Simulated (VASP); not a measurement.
# Al12Si in VASP: relaxation of the atoms with PBE

Aim: the relaxation of the atoms of Al12Si with PBE.

All numbers are computed with VASP 6.6.1; they aren't measurements. Logs are shortened: lines on timing, memory, paths and dates and some standing lists are left out, and cuts for length are marked.

## 1. The cell of the first run

The cell holds a slab with vacuum, 13 atoms: a = 5.714 Å, b = 5.714 Å, c = 19.675 Å, α = 90.00°, β = 90.00°, γ = 90.00°.

## 2. Relaxation of the atoms, PBE

Input file INCAR:

```
SYSTEM = Al12Si
PREC = Accurate
ENCUT = 520
EDIFF = 1E-7
ISMEAR = 0
SIGMA = 0.1
LREAL = .FALSE.
LASPH = .TRUE.
NELM = 80
ALGO = Fast
ISIF = 2
LWAVE = .FALSE.
LCHARG = .FALSE.
LDIPOL = .TRUE.
IDIPOL = 3
DIPOL = 0.5 0.5 0.325
GGA = PE
IBRION = 2
NSW = 36
EDIFFG = -0.025
```

Input file KPOINTS:

```
regular mesh
0
G
  5 5 1
  0 0 0
```

Input file POSCAR:

```
Al12Si
1.0
    5.7143028096      0.0000000000      0.0000000000
    0.0000000000      5.7143028096      0.0000000000
    0.0000000000      0.0000000000     19.6750228547
Al Si
12 1
Selective dynamics
Direct
    0.2500000000      0.2500000000      0.2033034487  F F F
    0.2500000000      0.7500000000      0.2033034487  F F F
    0.7500000000      0.2500000000      0.2033034487  F F F
    0.7500000000      0.7500000000      0.2033034487  F F F
    0.0000000000      0.0000000000      0.3092772455  F F F
    0.0000000000      0.5000000000      0.3092772455  F F F
    0.5000000000      0.0000000000      0.3092772455  F F F
    0.5000000000      0.5000000000      0.3092772455  F F F
    0.2500000000      0.2500000000      0.4155025849  F F F
    0.2500000000      0.7500000000      0.4155025849  F F F
    0.7500000000      0.2500000000      0.4155025849  F F F
    0.7500000000      0.7500000000      0.4155025849  F F F
    0.4166666667      0.4166666667      0.5127581685  F F T
```

Potentials or basis: VASP PAW PBE potentials, release 64 (Al, Si).

The run is started by

```sh
cat potpaw_PBE.64/Al/POTCAR potpaw_PBE.64/Si/POTCAR > POTCAR
mpirun -np 1 vasp_std > vasp.out
```

OUTCAR:

```text
SYSTEM = Al12Si
   PREC = Accurate
   ENCUT = 520
   EDIFF = 1E-7
   ISMEAR = 0
   LREAL = .FALSE.
   LASPH = .TRUE.
   NELM = 80
   ISIF = 2
   GGA = PE
   IBRION = 2
   NSW = 36
   EDIFFG = -0.025

 ion  position               nearest neighbor table
   1  0.250  0.250  0.203-   2 2.86   3 2.86   2 2.86   3 2.86   7 2.90   8 2.90   5 2.90   6 2.90

   2  0.250  0.750  0.203-   1 2.86   4 2.86   1 2.86   4 2.86   7 2.90   8 2.90   5 2.90   6 2.90

   3  0.750  0.250  0.203-   1 2.86   4 2.86   4 2.86   1 2.86   7 2.90   8 2.90   5 2.90   6 2.90
[... 4 lines left out ...]
                            11 2.91  12 2.91   9 2.91  10 2.91
   6  0.000  0.500  0.309-   5 2.86   8 2.86   5 2.86   8 2.86   1 2.90   2 2.90   3 2.90   4 2.90
                            11 2.91  12 2.91   9 2.91  10 2.91
   7  0.500  0.000  0.309-   5 2.86   8 2.86   8 2.86   5 2.86   1 2.90   2 2.90   3 2.90   4 2.90
                            11 2.91  12 2.91   9 2.91  10 2.91
   8  0.500  0.500  0.309-   6 2.86   7 2.86   7 2.86   6 2.86   1 2.90   2 2.90   3 2.90   4 2.90
                            11 2.91  12 2.91   9 2.91  10 2.91
   9  0.250  0.250  0.416-  13 2.34  11 2.86  10 2.86  10 2.86  11 2.86   6 2.91   7 2.91   8 2.91
                             5 2.91
  10  0.250  0.750  0.416-   9 2.86  12 2.86   9 2.86  12 2.86  13 2.86   6 2.91   7 2.91   8 2.91
                             5 2.91
  11  0.750  0.250  0.416-   9 2.86  12 2.86  12 2.86   9 2.86  13 2.86   6 2.91   7 2.91   8 2.91
                             5 2.91
  12  0.750  0.750  0.416-  10 2.86  11 2.86  11 2.86  10 2.86   5 2.91   6 2.91   7 2.91   8 2.91

  13  0.417  0.417  0.513-   9 2.34  10 2.86  11 2.86

  LATTYP: Found a simple tetragonal cell.
 ALAT       =     5.7143028096
 C/A-ratio  =     3.4431186989

  Lattice vectors:

 A1 = (   5.7143028096,   0.0000000000,   0.0000000000)
 A2 = (   0.0000000000,   5.7143028096,   0.0000000000)
 A3 = (   0.0000000000,   0.0000000000,  19.6750228547)

Analysis of symmetry for initial positions (statically):
=====================================================================
 Subroutine PRICEL returns:
 Original cell was already a primitive cell.

 Routine SETGRP: Setting up the symmetry group for a
 simple tetragonal supercell.

 Subroutine GETGRP returns: Found  2 space group operations
 (whereof  2 operations were pure point group operations)
 out of a pool of 16 trial point group operations.

The static configuration has the point symmetry C_1h.

Analysis of symmetry for dynamics (positions and initial velocities):
=====================================================================
 Subroutine PRICEL returns:
 Original cell was already a primitive cell.

 Routine SETGRP: Setting up the symmetry group for a
 simple tetragonal supercell.

 Subroutine GETGRP returns: Found  2 space group operations
 (whereof  2 operations were pure point group operations)
 out of a pool of 16 trial point group operations.

The dynamic configuration has the point symmetry C_1h.

Analysis of constrained symmetry for selective dynamics:
=====================================================================
 Subroutine PRICEL returns:
 Original cell was already a primitive cell.

 Routine SETGRP: Setting up the symmetry group for a
 simple tetragonal supercell.

 Subroutine GETGRP returns: Found  2 space group operations
 (whereof  2 operations were pure point group operations)
 out of a pool of 16 trial point group operations.

The constrained configuration has the point symmetry C_1h.

 Subroutine INISYM returns: Found  2 space group operations
 (whereof  2 operations are pure point group operations),
 and found     1 'primitive' translations

----------------------------------------------------------------------------------------

                                     Primitive cell

  volume of cell :     642.4536

  direct lattice vectors                    reciprocal lattice vectors
     5.714302810  0.000000000  0.000000000     0.174999476  0.000000000  0.000000000
     0.000000000  5.714302810  0.000000000     0.000000000  0.174999476  0.000000000
     0.000000000  0.000000000 19.675022855     0.000000000  0.000000000  0.050825862

  length of vectors
     5.714302810  5.714302810 19.675022855     0.174999476  0.174999476  0.050825862

  position of ions in fractional coordinates (direct lattice)
     0.250000000  0.250000000  0.203303449
     0.250000000  0.750000000  0.203303449
     0.750000000  0.250000000  0.203303449
[... 45 lines left out ...]
  Shift w.r.t. Gamma in fractional coordinates (k-lattice)
     0.000000000  0.000000000  0.000000000

 Subroutine IBZKPT returns following result:
 ===========================================

 Found      9 irreducible k-points:

 Following reciprocal coordinates:
            Coordinates               Weight
  0.000000  0.000000  0.000000      1.000000
  0.200000  0.000000  0.000000      4.000000
  0.400000  0.000000  0.000000      4.000000
  0.200000  0.200000  0.000000      2.000000
 -0.200000  0.200000  0.000000      2.000000
  0.400000  0.200000  0.000000      4.000000
 -0.200000  0.400000  0.000000      4.000000
  0.400000  0.400000  0.000000      2.000000
 -0.400000  0.400000  0.000000      2.000000
   k-points           NKPTS =      9   k-points in BZ     NKDIM =      9   number of bands    NBANDS=     27
   number of dos      NEDOS =    301   number of ions     NIONS =     13
   total plane-waves  NPLWV = 264600
   dimension x,y,z NGX =    42 NGY =   42 NGZ =  150
   dimension x,y,z NGXF=    84 NGYF=   84 NGZF=  300
   ions per type =              12   1
   NGX,Y,Z   is equivalent  to a cutoff of  12.22, 12.22, 12.67 a.u.
   NGXF,Y,Z  is equivalent  to a cutoff of  24.44, 24.44, 25.35 a.u.
 SYSTEM =  Al12Si
   PREC   = accura    normal or accurate (medium, high low for compatibility)
   ISTART =      0    job   : 0-new  1-cont  2-samecut
   ICHARG =      2    charge: 1-file 2-atom 10-const
   ISPIN  =      1    spin polarized calculation?
   LNONCOLLINEAR =      F non collinear calculations
   LSORBIT =      F    spin-orbit coupling
   LASPH  =      T    aspherical Exc in radial PAW
   ENCUT  =  520.0 eV  38.22 Ry    6.18 a.u.  10.62 10.62 36.58*2*pi/ulx,y,z
   NELM   =     80;   NELMIN=  2; NELMDL= -5     # of ELM steps
   EDIFF  = 0.1E-06   stopping-criterion for ELM
   LREAL  =      F    real-space projection
   EDIFFG = -.3E-01   stopping-criterion for IOM
   NSW    =     36    number of steps for IOM
   IBRION =      2    ionic relax: 0-MD 1-quasi-New 2-CG
   NFREE  =      1    steps in history (QN), initial steepest desc. (CG)
   ISIF   =      2    stress and relaxation
   ISYM   =      2    0-nonsym 1-usesym 2-fastsym
   POTIM  = 0.5000    time-step for ionic-motion
   TEBEG  =    0.0;   TEEND  =   0.0 temperature during run
   PSTRESS=    0.0 pullay stress
   NELECT =      40.0000    total number of electrons
   NUPDOWN=      -1.0000    fix difference up-down
   EMIN   =  10.00;   EMAX   =-10.00  energy-range for DOS
   EFERMI =   0.00;   METHOD = LEGACY
   ISMEAR =     0;   SIGMA  =   0.10  broadening in eV -4-tet -1-fermi 0-gaus
   EFERMI_NEDOS =   21; number of points for ismear=-14 and -15
   IALGO  =     68    algorithm
   IMIX   =      4    mixing-type and parameters
     AMIX     =   0.40;   BMIX     =  1.00
     AMIX_MAG =   1.60;   BMIX_MAG =  1.00
  volume/ion in A,a.u.               =      49.42       333.50
  Fermi-wavevector in a.u.,A,eV,Ry     =   0.648855  1.226158  5.728225  0.421013
  Thomas-Fermi vector in A             =   1.717622
   LORBIT       =      0    0 simple, 1 ext, 2 COOP (PROOUT), +10 PAW based schemes
   GGA     = PE    functional components
   LHFCALC =     F    Hartree Fock is set to
   AEXX    =    0.0000 exact exchange contribution
   IVDW    =     0    specifies the selected vdW correction
   LEPSILON=     F    determine dielectric tensor
   LRPA    =     F    only Hartree local field effects (RPA)
 conjugate gradient relaxation of ions
 non-spin polarized calculation
 RMM-DIIS sequential band-by-band and
 Gauss-broadening in eV      SIGMA  =   0.10
  energy-cutoff  :      520.00
  volume of cell :      642.45
 maximum number of plane-waves:     17320
   NGX = 21   NGY = 21   NGZ = 73

 dipolmoment           0.000000      0.000000     -0.089734 electrons x Angstroem

--------------------------------------- Ionic step        1  -------------------------------------------

 number of electron      39.9999999 magnetization

 Free energy of the ion-electron system (eV)
  ---------------------------------------------------
  ext. energy  EPLUGINS =         0.00000000
  ---------------------------------------------------
  free energy    TOTEN  =       -45.71193469 eV

  energy without entropy =      -45.68238931  energy(sigma->0) =      -45.69716200

------------------------ aborting loop because EDIFF is reached ----------------------------------------

  FORCE on cell =-STRESS in cart. coord.  units (eV):
  Direction    XX          YY          ZZ          XY          YZ          ZX
  --------------------------------------------------------------------------------------
  -------------------------------------------------------------------------------------
  Total       -8.3012576     -8.3012576     -0.3427129      0.5377755      1.5509012      1.5509013
  in kB      -20.7020201    -20.7020201     -0.8546716      1.3411268      3.8677017      3.8677020
  external PRESSURE =     -14.0862372 kB  Pullay stress =       0.0000000 kB
[... 81 lines left out ...]
--------------------------------------- Ionic step        3  -------------------------------------------

 number of electron      40.0000000 magnetization

 dipolmoment           0.000000      0.000000      0.083169 electrons x Angstroem

 Free energy of the ion-electron system (eV)
  ---------------------------------------------------
  ext. energy  EPLUGINS =         0.00000000
  ---------------------------------------------------
  free energy    TOTEN  =       -45.71213252 eV

  energy without entropy =      -45.68297941  energy(sigma->0) =      -45.69755597

 E-fermi :  -0.3055     XC(G=0):  -4.5350

 val. band max:       -0.3433150181   @ k =   0.4000   0.0000   0.0000
 cond. band min:      -0.3005405623   @ k =   0.2000   0.0000   0.0000
 fundamental gap:      0.0427744558
 Fermi energy:        -0.3055191767

 k-point     1 :       0.0000    0.0000    0.0000
  band No.  band energies     occupation
      1     -10.5272      2.00000
      2      -8.8568      2.00000
      3      -7.2045      2.00000
      4      -6.0928      2.00000
      5      -6.0706      2.00000
      6      -5.9507      2.00000
[... 259 lines left out ...]
     26       1.5867      0.00000
     27       1.8772      0.00000

------------------------ aborting loop because EDIFF is reached ----------------------------------------

 vacuum level on the upper side and lower side of the slab       (xc-potential included)         0.125        -0.302

  FORCE on cell =-STRESS in cart. coord.  units (eV):
  Direction    XX          YY          ZZ          XY          YZ          ZX
  --------------------------------------------------------------------------------------
  -------------------------------------------------------------------------------------
  Total       -8.2787533     -8.2787533     -0.2319942      0.5584206      1.5859395      1.5859397
  in kB      -20.6458979    -20.6458979     -0.5785567      1.3926123      3.9550817      3.9550820
  external PRESSURE =     -13.9567842 kB  Pullay stress =       0.0000000 kB
[... 28 lines left out ...]
  FREE ENERGIE OF THE ION-ELECTRON SYSTEM (eV)
  ---------------------------------------------------
  free  energy   TOTEN  =       -45.7121325226 eV

  energy  without entropy=      -45.6829794125  energy(sigma->0) =      -45.69755597

 reached required accuracy - stopping structural energy minimisation

 vacuum level on the upper side and lower side of the slab         4.425         3.986
```

Wall time 8.6 min (1 thread of Oxide Virtual Turin-like, shared host); peak memory 0.64 GiB.

Results:

```
Free energy               : -45.7121 eV
Energy gained by relaxing : 0.0 meV/atom
Ionic steps               : 3
Band gap on the k mesh    : zero (bands 20 and 21 overlap by 0.83 eV)
```

Step by step:
| step | energy change (eV) | largest force on free atoms (eV/Å) | pressure (GPa) |
| --- | --- | --- | --- |
| 1 | 0.0000 | 0.0546 | -1.41 |
| 2 | -0.0001 | 0.0350 | -1.40 |
| 3 | -0.0002 | 0.0033 | -1.40 |

Final structure:
```cif
data_structure
_symmetry_space_group_name_H-M 'P 1'
_symmetry_Int_Tables_number 1
_cell_length_a 5.7143
_cell_length_b 5.7143
_cell_length_c 19.6750
_cell_angle_alpha 90.000
_cell_angle_beta 90.000
_cell_angle_gamma 90.000
_cell_volume 642.45
loop_
_atom_site_label
_atom_site_type_symbol
_atom_site_fract_x
_atom_site_fract_y
_atom_site_fract_z
_atom_site_occupancy
Al1 Al 0.25000 0.25000 0.20330 1
Al2 Al 0.25000 0.75000 0.20330 1
Al3 Al 0.75000 0.25000 0.20330 1
Al4 Al 0.75000 0.75000 0.20330 1
Al5 Al 0.00000 0.00000 0.30928 1
Al6 Al 0.00000 0.50000 0.30928 1
Al7 Al 0.50000 0.00000 0.30928 1
Al8 Al 0.50000 0.50000 0.30928 1
Al9 Al 0.25000 0.25000 0.41550 1
Al10 Al 0.25000 0.75000 0.41550 1
Al11 Al 0.75000 0.25000 0.41550 1
Al12 Al 0.75000 0.75000 0.41550 1
Si1 Si 0.41667 0.41667 0.51242 1
```

Levels at points of the mesh, in eV from the Fermi level:
```tsv
k point	band 17	band 18	band 19	band 20	band 21	band 22	band 23	band 24
(0.00, 0.00, 0.00)	-1.38	-0.78	-0.74	-0.37	-0.33	-0.13	-0.09	0.60
```

The gap in the log of VASP goes by the Fermi energy; the results here count the filled bands.